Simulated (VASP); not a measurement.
## HgTe: single point with r2SCAN

Crystal: HgTe.

```
CELL_PARAMETERS angstrom
-3.04560 3.04560 1.55941
3.04560 -3.04560 1.55941
3.04560 3.04560 -1.55941
ATOMIC_POSITIONS crystal
Hg 0.25000 0.75000 0.50000
Te 0.00000 0.00000 0.00000
```

```json
{"Program": "VASP 6.6.1", "Task": "single point", "Functional": "r2SCAN", "Potentials or basis": "VASP PAW PBE potentials, release 64 (Hg, Te)", "Cutoff": "550 eV", "k mesh": "5 × 5 × 5", "Occupations": "fermi-dirac, width 0.05 eV", "Spin": "no spin polarisation"}
```

```
Pressure               : -0.7 GPa
Band gap on the k mesh : zero (bands 9 and 10 overlap by 1.82 eV)
```

Stress tensor (GPa, compression positive):
```
-2.32  0.00  0.00
 0.00 -2.32  0.00
 0.00  0.00  2.49
```

Levels at points of the mesh, in eV from the Fermi level:
| k point | band 6 | band 7 | band 8 | band 9 | band 10 | band 11 | band 12 | band 13 |
| --- | --- | --- | --- | --- | --- | --- | --- | --- |
| (0.00, 0.00, 0.00) | -6.33 | -3.19 | -2.38 | -2.38 | 3.83 | 5.19 | 7.57 | 7.57 |

Run time: 2.9 min on 1 thread of Intel Xeon 8481C (shared host), peak memory 0.22 GiB.

Caveat: the k points lie up to 0.45 Å⁻¹ apart, too coarse for converged energies and pressures of a metal; the PAW data sets were made with another functional, which shifts forces and pressure a little; spin-orbit coupling is left out, which moves the levels of the heavy elements.
